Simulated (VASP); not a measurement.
# SnSeO in VASP: settings compared, part 2 of 2

VASP 6.6.1.

### Step 3. Single point, r2SCAN

Input file POSCAR:

```
SnSeO
1.0
    3.4132070296      0.0000000000      0.0000000000
   -1.7066035148      2.9559239960      0.0000000000
    0.0000000000      0.0000000000     29.7091691608
Sn O Se
1 1 1
Direct
    0.3333333333      0.6666666667      0.3123265654
    0.6666666667      0.3333333333      0.3466445680
    0.6666666667      0.3333333333      0.2498392023
```

Input file INCAR.step1:

```
ALGO = Normal
DIPOL = 0.5 0.5 0.303
EDIFF = 1E-4
ENCUT = 520
GGA = PE
IDIPOL = 3
ISMEAR = -1
LASPH = T
LCHARG = F
LDIPOL = T
LREAL = F
LWAVE = T
NBANDS = 20
NELM = 100
PREC = Accurate
SIGMA = 0.02
```

Input file INCAR.step2:

```
ALGO = Normal
DIPOL = 0.5 0.5 0.303
EDIFF = 1E-6
ENCUT = 520
IDIPOL = 3
ISIF = 2
ISMEAR = -1
ISTART = 1
LASPH = T
LCHARG = F
LDIPOL = T
LMIXTAU = T
LREAL = F
LWAVE = F
METAGGA = R2SCAN
NBANDS = 20
NELM = 100
PREC = Accurate
SIGMA = 0.02
```

Input file KPOINTS:

```
k-points
0
Gamma
  12 12 1
```

Potentials or basis: VASP PAW PBE potentials, release 64 (Sn_d, O, Se).

Run with:

```console
cat potpaw_PBE.64/Sn_d/POTCAR potpaw_PBE.64/O/POTCAR potpaw_PBE.64/Se/POTCAR > POTCAR
cp INCAR.step1 INCAR
mpirun -np 1 vasp_std > vasp.out
cp INCAR.step2 INCAR
mpirun -np 1 vasp_std > vasp.out
```

OUTCAR:

```text
EDIFF = 1E-6
   ENCUT = 520
   ISIF = 2
   ISMEAR = -1
   ISTART = 1
   LASPH = T
   LREAL = F
   METAGGA = R2SCAN
   NELM = 100
   PREC = Accurate

 ion  position               nearest neighbor table
   1  0.333  0.667  0.312-   2 2.22   2 2.22   2 2.22   3 2.71   3 2.71   3 2.71
   2  0.667  0.333  0.347-   1 2.22   1 2.22   1 2.22
   3  0.667  0.333  0.250-   1 2.71   1 2.71   1 2.71

  LATTYP: Found a hexagonal cell.
 ALAT       =     3.4132070296
 C/A-ratio  =     8.7041802338

  Lattice vectors:

 A1 = (   3.4132070296,   0.0000000000,   0.0000000000)
 A2 = (  -1.7066035148,   2.9559239960,   0.0000000000)
 A3 = (   0.0000000000,   0.0000000000,  29.7091691608)

Analysis of symmetry for initial positions (statically):
=====================================================================
 Subroutine PRICEL returns:
 Original cell was already a primitive cell.

 Routine SETGRP: Setting up the symmetry group for a
 hexagonal supercell.

 Subroutine GETGRP returns: Found  6 space group operations
 (whereof  6 operations were pure point group operations)
 out of a pool of 24 trial point group operations.

The static configuration has the point symmetry C_3v.

Analysis of symmetry for dynamics (positions and initial velocities):
=====================================================================
 Subroutine PRICEL returns:
 Original cell was already a primitive cell.

 Routine SETGRP: Setting up the symmetry group for a
 hexagonal supercell.

 Subroutine GETGRP returns: Found  6 space group operations
 (whereof  6 operations were pure point group operations)
 out of a pool of 24 trial point group operations.

The dynamic configuration has the point symmetry C_3v.

 Subroutine INISYM returns: Found  6 space group operations
 (whereof  6 operations are pure point group operations),
 and found     1 'primitive' translations

----------------------------------------------------------------------------------------

                                     Primitive cell

  volume of cell :     299.7412

  direct lattice vectors                    reciprocal lattice vectors
     3.413207030  0.000000000  0.000000000     0.292979591  0.169151846  0.000000000
    -1.706603515  2.955923996  0.000000000     0.000000000  0.338303692  0.000000000
     0.000000000  0.000000000 29.709169161     0.000000000  0.000000000  0.033659642

  length of vectors
     3.413207030  3.413207030 29.709169161     0.338303692  0.338303692  0.033659642

  position of ions in fractional coordinates (direct lattice)
     0.333333333  0.666666667  0.312326565
     0.666666667  0.333333333  0.346644568
     0.666666667  0.333333333  0.249839202

  ion indices of the primitive-cell ions
   primitive index   ion index
                 1           1
                 2           2
                 3           3

----------------------------------------------------------------------------------------

 KPOINTS: k-points

Automatic generation of k-mesh.
 Grid dimensions read from file:
 generate k-points for:   12   12    1

 Generating k-lattice:

  Cartesian coordinates                     Fractional coordinates (reciprocal lattice)
     0.024414966  0.014095987  0.000000000     0.083333333 -0.000000000  0.000000000
     0.000000000  0.028191974  0.000000000     0.000000000  0.083333333  0.000000000
     0.000000000  0.000000000  0.033659642     0.000000000  0.000000000  1.000000000

  Length of vectors
     0.028191974  0.028191974  0.033659642

  Shift w.r.t. Gamma in fractional coordinates (k-lattice)
     0.000000000  0.000000000  0.000000000

 Subroutine IBZKPT returns following result:
 ===========================================

 Found     19 irreducible k-points:

 Following reciprocal coordinates:
            Coordinates               Weight
  0.000000  0.000000  0.000000      1.000000
  0.083333  0.000000  0.000000      6.000000
  0.166667  0.000000  0.000000      6.000000
  0.250000  0.000000  0.000000      6.000000
  0.333333  0.000000  0.000000      6.000000
  0.416667  0.000000  0.000000      6.000000
[... 11 lines left out ...]
  0.333333  0.250000  0.000000     12.000000
  0.333333  0.333333  0.000000      2.000000
   k-points           NKPTS =     19   k-points in BZ     NKDIM =     19   number of bands    NBANDS=     20
   number of dos      NEDOS =    301   number of ions     NIONS =      3
   total plane-waves  NPLWV = 175616
   dimension x,y,z NGX =    28 NGY =   28 NGZ =  224
   dimension x,y,z NGXF=    56 NGYF=   56 NGZF=  448
   ions per type =               1   1   1
   NGX,Y,Z   is equivalent  to a cutoff of  13.64, 13.64, 12.53 a.u.
   NGXF,Y,Z  is equivalent  to a cutoff of  27.28, 27.28, 25.07 a.u.
 SYSTEM =  unknown system
   PREC   = accura    normal or accurate (medium, high low for compatibility)
   ISTART =      1    job   : 0-new  1-cont  2-samecut
   ICHARG =      0    charge: 1-file 2-atom 10-const
   ISPIN  =      1    spin polarized calculation?
   LNONCOLLINEAR =      F non collinear calculations
   LSORBIT =      F    spin-orbit coupling
   LASPH  =      T    aspherical Exc in radial PAW
   ENCUT  =  520.0 eV  38.22 Ry    6.18 a.u.   6.35  6.35 55.24*2*pi/ulx,y,z
   NELM   =    100;   NELMIN=  2; NELMDL=  0     # of ELM steps
   EDIFF  = 0.1E-05   stopping-criterion for ELM
   LREAL  =      F    real-space projection
   EDIFFG = 0.1E-04   stopping-criterion for IOM
   NSW    =      0    number of steps for IOM
   IBRION =     -1    ionic relax: 0-MD 1-quasi-New 2-CG
   NFREE  =      0    steps in history (QN), initial steepest desc. (CG)
   ISIF   =      2    stress and relaxation
   ISYM   =      2    0-nonsym 1-usesym 2-fastsym
   POTIM  = 0.5000    time-step for ionic-motion
   TEBEG  =    0.0;   TEEND  =   0.0 temperature during run
   PSTRESS=    0.0 pullay stress
   NELECT =      26.0000    total number of electrons
   NUPDOWN=      -1.0000    fix difference up-down
   EMIN   =  10.00;   EMAX   =-10.00  energy-range for DOS
   EFERMI =   0.00;   METHOD = LEGACY
   ISMEAR =    -1;   SIGMA  =   0.02  broadening in eV -4-tet -1-fermi 0-gaus
   EFERMI_NEDOS =   21; number of points for ismear=-14 and -15
   IALGO  =     38    algorithm
   IMIX   =      4    mixing-type and parameters
     AMIX     =   0.40;   BMIX     =  1.00
     AMIX_MAG =   1.60;   BMIX_MAG =  1.00
  volume/ion in A,a.u.               =      99.91       674.25
  Fermi-wavevector in a.u.,A,eV,Ry     =   0.724687  1.369460  7.145389  0.525171
  Thomas-Fermi vector in A             =   1.815219
   LORBIT       =      0    0 simple, 1 ext, 2 COOP (PROOUT), +10 PAW based schemes
   METAGGA = R2SCAN    functional components
   LHFCALC =     F    Hartree Fock is set to
   AEXX    =    0.0000 exact exchange contribution
   IVDW    =     0    specifies the selected vdW correction
   LEPSILON=     F    determine dielectric tensor
   LRPA    =     F    only Hartree local field effects (RPA)
 non-spin polarized calculation
  energy-cutoff  :      520.00
  volume of cell :      299.74
 maximum number of plane-waves:      8111
 NGX is ok and might be reduce to    28
   NGX = 13   NGY = 13   NGZ =111

 number of electron      26.0000005 magnetization

 dipolmoment           0.000000      0.000000      0.033874 electrons x Angstroem

 Free energy of the ion-electron system (eV)
  ---------------------------------------------------
  ext. energy  EPLUGINS =         0.00000000
  ---------------------------------------------------
  free energy    TOTEN  =       -46.21923382 eV

  energy without entropy =      -46.21685702  energy(sigma->0) =      -46.21804542

 E-fermi :  -3.4249     XC(G=0):  -2.2592

 val. band max:       -3.4644834532   @ k =   0.0833   0.0833   0.0000
 cond. band min:      -3.4160719944   @ k =   0.0833   0.0833   0.0000
 fundamental gap:      0.0484114588
 Fermi energy:        -3.4249372998

 k-point     1 :       0.0000    0.0000    0.0000
  band No.  band energies     occupation
      1     -26.6344      2.00000
      2     -26.6344      2.00000
      3     -26.5979      2.00000
      4     -26.4883      2.00000
      5     -26.4883      2.00000
      6     -23.7936      2.00000
[... 12 lines left out ...]
     19       2.9029      0.00000
[... 398 lines left out ...]
      4     -26.5382      2.00000
      5     -26.4501      2.00000
      6     -22.7188      2.00000
[... 12 lines left out ...]
     19       6.5513      0.00000
     20       6.7436      0.00000

------------------------ aborting loop because EDIFF is reached ----------------------------------------

 vacuum level on the upper side and lower side of the slab       (xc-potential included)         0.303        -0.294

  FORCE on cell =-STRESS in cart. coord.  units (eV):
  Direction    XX          YY          ZZ          XY          YZ          ZX
  --------------------------------------------------------------------------------------
  -------------------------------------------------------------------------------------
  Total        0.1411532      0.1411532      0.0831344      0.0000000      0.0000000      0.0000000
  in kB        0.7544924      0.7544924      0.4443703      0.0000000      0.0000000      0.0000000
  external PRESSURE =       0.6511184 kB  Pullay stress =       0.0000000 kB

 VOLUME and BASIS-vectors are now :
 -----------------------------------------------------------------------------
  energy-cutoff  :      520.00
  volume of cell :      299.74
      direct lattice vectors                 reciprocal lattice vectors
     3.413207030  0.000000000  0.000000000     0.292979591  0.169151846  0.000000000
    -1.706603515  2.955923996  0.000000000     0.000000000  0.338303692  0.000000000
     0.000000000  0.000000000 29.709169161     0.000000000  0.000000000  0.033659642

 POSITION                                       TOTAL-FORCE (eV/Angst)
 -----------------------------------------------------------------------------------
     -0.00000      1.97062      9.27896         0.000000     -0.000000     -0.040107
      1.70660      0.98531     10.29852        -0.000000      0.000000      0.065898
      1.70660      0.98531      7.42252        -0.000000      0.000000     -0.025792
 -----------------------------------------------------------------------------------
    total drift:                                0.000000     -0.000000     -0.003841

  FREE ENERGIE OF THE ION-ELECTRON SYSTEM (eV)
  ---------------------------------------------------
  free  energy   TOTEN  =       -46.2192338199 eV

  energy  without entropy=      -46.2168570188  energy(sigma->0) =      -46.21804542

 vacuum level on the upper side and lower side of the slab         2.462         1.855
```

It took 20 min on 1 thread of Oxide Virtual Turin-like, shared host; peak memory 0.51 GiB.

What came out:

```yaml
Free_energy: -46.2192 eV
Largest_force: 0.066 eV/Å
Band_gap_on_the_k_mesh: zero (band 13 reaches -3.01 eV, above the bottom of band 14 at -3.42 eV)
```

Forces on the atoms (eV/Å):
```
Sn   0.000  0.000 -0.040
O    0.000  0.000  0.066
Se   0.000  0.000 -0.026
```

Levels at points of the mesh, in eV from the Fermi level:
```tsv
k point	band 10	band 11	band 12	band 13	band 14	band 15	band 16	band 17
(0.00, 0.00, 0.00)	-3.89	-2.71	-0.98	0.42	0.42	4.39	5.34	5.68
(0.50, 0.00, 0.00)	-4.99	-4.76	-1.64	-1.00	0.61	2.24	5.20	6.87
```

Caveat: the PAW data sets were made with another functional, which shifts forces and pressure a little; spin-orbit coupling is left out, which moves the levels of the heavy elements.
